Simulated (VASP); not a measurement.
# C (P6_3mc) in VASP: single point with PBE+D4

Aim: the single point of C with PBE+D4.

All numbers are computed with VASP 6.6.1; they aren't measurements. Logs are shortened: lines on timing, memory, paths and dates and some standing lists are left out, and cuts for length are marked.

### 1 The cell of the first run

It takes space group P6_3mc (No. 186, hexagonal). Conventional cell: a = 2.478 Å, b = 2.478 Å, c = 6.813 Å, α = 90.00°, β = 90.00°, γ = 120.00°. Within 1.9 Å of C (site symmetry 3m) lie 3 C at 1.43 Å. C (site symmetry 3m) has 3 C at 1.43 Å within 1.9 Å.

### 2 Single point, PBE+D4

Contents of INCAR:

```
SYSTEM = C
PREC = Accurate
ENCUT = 600
EDIFF = 1E-6
ISMEAR = -1
SIGMA = 0.3
LREAL = .False.
LASPH = .True.
NELM = 120
ALGO = Normal
ISIF = 2
LWAVE = .False.
LCHARG = .True.
GGA = PE
IVDW = 13
LELF = .True.
LVHAR = .True.
NBANDS = 16
GGA_COMPAT = .False.
```

Contents of KPOINTS:

```
regular mesh
0
Gamma
  11 11 4
  0 0 0
```

Contents of POSCAR:

```
C
1.0
    2.4782060403      0.0000000000      0.0000000000
   -1.2391030202      2.1461896402      0.0000000000
    0.0000000000      0.0000000000      6.8125583053
C
4
Direct
    0.0000000000      0.0000000000      0.0000000000
    0.0000000000      0.0000000000      0.5000000000
    0.3333333333      0.6666666667      0.0050000000
    0.6666666667      0.3333333333      0.5050000000
```

Potentials or basis: VASP PAW PBE potentials, release 64 (C).

Run with:

```bash
$ cat potpaw_PBE.64/C/POTCAR > POTCAR
$ mpirun -np 1 vasp_std > vasp.out
```

OUTCAR:

```text
SYSTEM = C
   PREC = Accurate
   ENCUT = 600
   EDIFF = 1E-6
   ISMEAR = -1
   LREAL = .False.
   LASPH = .True.
   NELM = 120
   ISIF = 2
   GGA = PE
   IVDW = 13

 ion  position               nearest neighbor table
   1  0.000  0.000  0.000-   3 1.43   3 1.43   3 1.43
   2  0.000  0.000  0.500-   4 1.43   4 1.43   4 1.43
   3  0.333  0.667  0.005-   1 1.43   1 1.43   1 1.43
   4  0.667  0.333  0.505-   2 1.43   2 1.43   2 1.43

  LATTYP: Found a hexagonal cell.
 ALAT       =     2.4782060403
 C/A-ratio  =     2.7489878543

  Lattice vectors:

 A1 = (   2.4782060403,   0.0000000000,   0.0000000000)
 A2 = (  -1.2391030202,   2.1461896402,   0.0000000000)
 A3 = (   0.0000000000,   0.0000000000,   6.8125583053)

Analysis of symmetry for initial positions (statically):
=====================================================================
 Subroutine PRICEL returns:
 Original cell was already a primitive cell.

 Routine SETGRP: Setting up the symmetry group for a
 hexagonal supercell.

 Subroutine GETGRP returns: Found 12 space group operations
 (whereof  6 operations were pure point group operations)
 out of a pool of 24 trial point group operations.

The static configuration has the point symmetry C_3v.
 The point group associated with its full space group is C_6v.

Analysis of symmetry for dynamics (positions and initial velocities):
=====================================================================
 Subroutine PRICEL returns:
 Original cell was already a primitive cell.

 Routine SETGRP: Setting up the symmetry group for a
 hexagonal supercell.

 Subroutine GETGRP returns: Found 12 space group operations
 (whereof  6 operations were pure point group operations)
 out of a pool of 24 trial point group operations.

The dynamic configuration has the point symmetry C_3v.
 The point group associated with its full space group is C_6v.

 Subroutine INISYM returns: Found 12 space group operations
 (whereof  6 operations are pure point group operations),
 and found     1 'primitive' translations

----------------------------------------------------------------------------------------

                                     Primitive cell

  volume of cell :      36.2340

  direct lattice vectors                    reciprocal lattice vectors
     2.478206040  0.000000000  0.000000000     0.403517699  0.232971025  0.000000000
    -1.239103020  2.146189640  0.000000000     0.000000000  0.465942050  0.000000000
[... 92 lines left out ...]
   NSW    =      0    number of steps for IOM
   IBRION =     -1    ionic relax: 0-MD 1-quasi-New 2-CG
   NFREE  =      0    steps in history (QN), initial steepest desc. (CG)
   ISIF   =      2    stress and relaxation
   ISYM   =      2    0-nonsym 1-usesym 2-fastsym
   POTIM  = 0.5000    time-step for ionic-motion
   TEBEG  =    0.0;   TEEND  =   0.0 temperature during run
   PSTRESS=    0.0 pullay stress
   NELECT =      16.0000    total number of electrons
   NUPDOWN=      -1.0000    fix difference up-down
   EMIN   =  10.00;   EMAX   =-10.00  energy-range for DOS
   EFERMI =   0.00;   METHOD = LEGACY
   ISMEAR =    -1;   SIGMA  =   0.30  broadening in eV -4-tet -1-fermi 0-gaus
   EFERMI_NEDOS =   21; number of points for ismear=-14 and -15
   IALGO  =     38    algorithm
   IMIX   =      4    mixing-type and parameters
     AMIX     =   0.40;   BMIX     =  1.00
     AMIX_MAG =   1.60;   BMIX_MAG =  1.00
  volume/ion in A,a.u.               =       9.06        61.13
  Fermi-wavevector in a.u.,A,eV,Ry     =   1.246645  2.355818 21.145148  1.554125
  Thomas-Fermi vector in A             =   2.380813
   LORBIT       =      0    0 simple, 1 ext, 2 COOP (PROOUT), +10 PAW based schemes
   GGA     = PE    functional components
   LHFCALC =     F    Hartree Fock is set to
   AEXX    =    0.0000 exact exchange contribution
   IVDW    =    13    specifies the selected vdW correction
   LEPSILON=     F    determine dielectric tensor
   LRPA    =     F    only Hartree local field effects (RPA)
 non-spin polarized calculation
  energy-cutoff  :      600.00
  volume of cell :       36.23
 maximum number of plane-waves:      1232
 NGX is ok and might be reduce to    20

 number of electron      16.0000001 magnetization

 Free energy of the ion-electron system (eV)
  ---------------------------------------------------
  ext. energy  EPLUGINS =         0.00000000
  ---------------------------------------------------
  free energy    TOTEN  =       -36.85415582 eV

  energy without entropy =      -36.81346873  energy(sigma->0) =      -36.83381227

 E-fermi :   4.4482     XC(G=0): -10.1886

 val. band max:        3.8972089484   @ k =   0.3636   0.2727   0.0000
 cond. band min:       5.1306608812   @ k =   0.3636   0.2727   0.0000
 fundamental gap:      1.2334519328
 Fermi energy:         4.4481888052

 k-point     1 :       0.0000    0.0000    0.0000
  band No.  band energies     occupation
      1     -15.0581      2.00000
      2     -14.7892      2.00000
      3      -3.8974      2.00000
      4      -2.0640      2.00000
      5       1.4331      1.99991
      6       1.4331      1.99991
[... 433 lines left out ...]
      3      -2.4285      2.00000
      4      -2.3832      2.00000
      5      -2.0456      2.00000
      6      -0.8548      2.00000
[... 8 lines left out ...]
     15      15.9942      0.00000
     16      16.1136      0.00000

 [... further k-points ...]

------------------------ aborting loop because EDIFF is reached ----------------------------------------

  DFT-D4 for vdW energy calculation

  Edisp (eV):   -0.68187

  FORCE on cell =-STRESS in cart. coord.  units (eV):
  Direction    XX          YY          ZZ          XY          YZ          ZX
  --------------------------------------------------------------------------------------
  -------------------------------------------------------------------------------------
  Total      -1.90666    -1.90666    -0.26935     0.00000     0.00000     0.00000
  in kB     -84.30794   -84.30796   -11.91021     0.00000     0.00000     0.00000
  external pressure =      -60.18 kB  Pullay stress =        0.00 kB

 VOLUME and BASIS-vectors are now :
 -----------------------------------------------------------------------------
  energy-cutoff  :      600.00
  volume of cell :       36.23
      direct lattice vectors                 reciprocal lattice vectors
     2.478206040  0.000000000  0.000000000     0.403517699  0.232971025  0.000000000
    -1.239103020  2.146189640  0.000000000     0.000000000  0.465942050  0.000000000
     0.000000000  0.000000000  6.812558305     0.000000000  0.000000000  0.146787735

 POSITION                                       TOTAL-FORCE (eV/Angst)
 -----------------------------------------------------------------------------------
      0.00000      0.00000      0.00000         0.000000      0.000000      0.567798
      0.00000      0.00000      3.40628        -0.000000     -0.000000      0.567798
     -0.00000      1.43079      0.03406        -0.000000      0.000000     -0.567798
      1.23910      0.71540      3.44034         0.000000      0.000000     -0.567798
 -----------------------------------------------------------------------------------
    total drift:                                0.000000      0.000000      0.000028

  FREE ENERGIE OF THE ION-ELECTRON SYSTEM (eV)
  ---------------------------------------------------
  free  energy   TOTEN  =       -37.5360223974 eV

  energy  without entropy=      -37.4953353085  energy(sigma->0) =      -37.51567885
```

OSZICAR:

```text
N       E                     dE             d eps       ncg     rms          rms(c)
DAV:   1     0.369858721290E+02    0.36986E+02   -0.85675E+03  1536   0.104E+03
DAV:   2    -0.360722502714E+02   -0.73058E+02   -0.66642E+02  2240   0.196E+02
DAV:   3    -0.390798605948E+02   -0.30076E+01   -0.29932E+01  1984   0.362E+01
DAV:   4    -0.391050569180E+02   -0.25196E-01   -0.25189E-01  1992   0.401E+00
DAV:   5    -0.391054503295E+02   -0.39341E-03   -0.39340E-03  1936   0.476E-01    0.871E+00
DAV:   6    -0.373906309438E+02    0.17148E+01   -0.11401E+00  1880   0.676E+00    0.508E+00
DAV:   7    -0.368461894046E+02    0.54444E+00   -0.14081E+00  1896   0.763E+00    0.142E+00
DAV:   8    -0.368551519667E+02   -0.89626E-02   -0.69560E-02  1840   0.157E+00    0.316E-01
DAV:   9    -0.368539626332E+02    0.11893E-02   -0.18355E-03  1928   0.302E-01    0.930E-02
DAV:  10    -0.368541645372E+02   -0.20190E-03   -0.57068E-04  1696   0.154E-01    0.684E-02
DAV:  11    -0.368541552534E+02    0.92838E-05   -0.27156E-05  1992   0.351E-02    0.653E-03
DAV:  12    -0.368541558164E+02   -0.56302E-06   -0.11692E-06  1664   0.778E-03
   1 F= -.37536022E+02 E0= -.37515679E+02  d E =-.406871E-01
```

stdout:

```text
POSCAR found type information on POSCAR C
 POSCAR found :  1 types and       4 ions
 scaLAPACK will be used
 LDA part: xc-table for (Slater+PW92), standard interpolation
 POSCAR, INCAR and KPOINTS ok, starting setup
 FFT: planning ... GRIDC
 FFT: planning ... GRID_SOFT
 FFT: planning ... GRID
 WAVECAR not read
 entering main loop
```

Run time: 28 s. Hardware: 1 thread of Intel Xeon 8481C, shared host; peak memory 0.16 GiB.

Results:

- Free energy: -37.5360 eV
- Pressure: -6.0 GPa
- Largest force: 0.568 eV/Å
- Dispersion energy per atom: -0.170 eV

Forces on the atoms (eV/Å):
```
C    0.000  0.000  0.568
C    0.000  0.000  0.568
C    0.000  0.000 -0.568
C    0.000  0.000 -0.568
```

Stress tensor (GPa, compression positive):
```
-8.43  0.00  0.00
 0.00 -8.43  0.00
 0.00  0.00 -1.19
```

Caveat: the stress differs along the axes, from -8 to -1 GPa; so wide a smearing shifts energies and pressures.
